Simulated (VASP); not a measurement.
A run of VASP 6.6.1 is set up as follows.

Contents of INCAR:

```
PREC = Accurate
ENCUT = 520
EDIFF = 1E-6
ISMEAR = 0
SIGMA = 0.1
LREAL = Auto
LASPH = True
NELM = 100
ALGO = Normal
ISIF = 2
LWAVE = False
LCHARG = True
LDIPOL = True
IDIPOL = 3
DIPOL = 0.5 0.5 0.303
GGA = PE
IVDW = 12
LELF = True
LVHAR = True
LVACPOTAV = True
NBANDS = 56
```

Contents of KPOINTS:

```
Automatic mesh
0
Gamma
  6 4 1
```

POSCAR

```
HC20
1.0
    4.9292027291      0.0000000000      0.0000000000
    0.0000000000      6.8054113579      0.0000000000
    0.0000000000      0.0000000000     22.2346643469
C H
20 1
Direct
    0.3122885183      0.2500141188      0.1798992752
    0.8122885183      0.2500141188      0.1798992752
    0.0622635010      0.2500141188      0.2119095571
    0.5622635010      0.2500141188      0.2119095571
    0.1871989222      0.7499858812      0.2279080302
    0.6871989222      0.7499858812      0.2279080302
    0.4371739048      0.7499858812      0.2599183120
    0.9371739048      0.7499858812      0.2599183120
    0.0621093260      0.2500141188      0.2759167852
    0.5621093260      0.2500141188      0.2759167852
    0.3120409925      0.2500133946      0.3071026518
    0.8120409925      0.2500133946      0.3071026518
    0.4371093881      0.7499905632      0.3309339292
    0.9371093881      0.7499905632      0.3309339292
    0.1866551682      0.7499900467      0.3565506911
    0.6866551682      0.7499900467      0.3565506911
    0.3119519864      0.2500147752      0.3740490919
    0.8119519864      0.2500147752      0.3740490919
    0.0621664184      0.2500173699      0.4018349100
    0.5621664184      0.2500173699      0.4018349100
    0.0621664184      0.7500173699      0.5142719570
```

Potentials or basis: VASP PAW PBE potentials, release 64 (C, H).

Run with:

```bash
$ cat potpaw_PBE.64/C/POTCAR potpaw_PBE.64/H/POTCAR > POTCAR
$ mpirun -np 1 vasp_std > vasp.out
```

(1) Predict the largest force.

(2) Predict the dispersion energy per atom.

(3) What does it give for the band gap on the k mesh?

Answers

(1) 3.420 eV/Å.

(2) -0.103 eV.

(3) zero (an odd number of electrons rules out a gap without spin polarisation).

Caveat: an odd number of electrons without spin polarisation forces a metal; a magnetic or distorted state may lie lower.

Timing: the PBE+D3(BJ) single point behind this (21 atoms in its input) took 28 min of wall time on one MPI rank of Intel Xeon Platinum 8375C (Ice Lake). The host was shared, so the time is rough.
